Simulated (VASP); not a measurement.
The system is Th.

```xyz
1
Lattice="-2.0550 2.0550 2.0550 2.0550 -2.0550 2.0550 2.0550 2.0550 -2.0550" Properties=species:S:1:pos:R:3 pbc="T T T"
Th    0.0000    0.0000    0.0000
```

This isn't the form of Th at room conditions, which is fcc.

Base run:

```yaml
Program: VASP 6.6.1
Functional: PBE
Potentials_or_basis: VASP PAW PBE potentials, release 64 (Th)
Cutoff: 520 eV
k_mesh: 11 × 11 × 11
Occupations: fermi-dirac, width 0.03 eV
Spin: non-collinear spin, zero start, spin-orbit coupling
Starting_moments: "[[0.0, 0.0, 0.0]] μB"
```

Its results: pressure -3.9 GPa; net moment 0.00 μB per cell.

Task: The run is repeated on the same cell with these changes: k mesh from 11 × 11 × 11 to 13 × 13 × 13; further incar settings from ALGO = Fast; EDIFF = 1e-08; NBANDS = 23 to ALGO = Normal; EDIFF = 1e-07; NBANDS = 23. What comes out?

Result: Pressure -4.3 GPa; net moment 0.00 μB per cell.

Caveats: the cell stands under tension.

Cost: of two timed runs behind this, the shorter needed 91 s of wall time and the longer 6.3 min, on one MPI rank of Intel Xeon 6975P-C (Granite Rapids) or Intel Xeon Platinum 8488C (Sapphire Rapids). Of these: PBE single point with spin-orbit coupling, 91 s. The hosts were shared, so the times are rough.
